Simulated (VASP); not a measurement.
Wanted: the native input for a VASP 6.6.1 run.

* Task: single point
* Functional: PBEsol
* Dispersion: D3(BJ)
* Potentials or basis: VASP PAW PBE potentials, release 64 (Te, Mo_sv, W_sv)
* Cutoff: 400 eV
* k mesh: 12 × 12 × 1
* Occupations: gaussian, width 0.04 eV
* Spin: no spin polarisation
* Dipole correction: yes
* Further INCAR settings: ALGO = Normal; EDIFF = 1e-06; NBANDS = 35; NELMDL = -8

The structure of Te4MoW (an interface model) lies in POSCAR:

```
Te4MoW
1.0
    3.4469948098      0.0000000000      0.0000000000
   -1.7234974049      2.9851850720      0.0000000000
    0.0000000000      0.0000000000     25.4600000000
Te Mo W
4 1 1
Direct
    0.6666666667      0.3333333333      0.2975141563
    0.6666666667      0.3333333333      0.4398887272
    0.3333333333      0.6666666667      0.5592431720
    0.3333333333      0.6666666667      0.7025445153
    0.3333333333      0.6666666667      0.3686541795
    0.6666666667      0.3333333333      0.6309769307
```

The input as run:

INCAR

```
SYSTEM = Te4MoW
PREC     = Accurate       ! precision mode
ENCUT    = 400            ! plane-wave cutoff, eV
EDIFF    = 1E-6           ! SCF threshold, eV
ISMEAR   = 0              ! smearing method
SIGMA    = 0.04           ! smearing width, eV
LREAL    = .False.        ! projectors in reciprocal space
LASPH    = .True.         ! aspherical terms in the spheres
NELM     = 120            ! most SCF steps
ALGO     = Normal         ! electronic algorithm
ISIF     = 2              ! what is computed and relaxed
LWAVE    = .False.        ! write WAVECAR
LCHARG   = .False.        ! write CHGCAR
LDIPOL   = .True.       
IDIPOL   = 3            
DIPOL    = 0.5 0.5 0.500
GGA      = PS             ! functional
IVDW     = 12             ! dispersion correction
NBANDS   = 35             ! bands
GGA_COMPAT= .False.      
NELMDL   = -8
```

KPOINTS

```
regular mesh
0
Gamma
  12 12 1
  0 0 0
```

Potentials or basis: VASP PAW PBE potentials, release 64 (Te, Mo_sv, W_sv).

Run with:

```sh
$ cat potpaw_PBE.64/Te/POTCAR potpaw_PBE.64/Mo_sv/POTCAR potpaw_PBE.64/W_sv/POTCAR > POTCAR
$ mpirun -np 1 vasp_std > vasp.out
```

It gave:

```
Largest force              : 0.042 eV/Å
Band gap on the k mesh     : 0.78 eV (least direct gap 1.16 eV)
Dispersion energy per atom : -0.462 eV
```

Caveat: the PAW data sets were made with another functional, which shifts forces and pressure a little; spin-orbit coupling is left out, which moves the levels of the heavy elements.

It took 4.5 min on 1 thread of Intel Xeon 8481C, with other jobs on the host, peak memory 0.37 GiB.
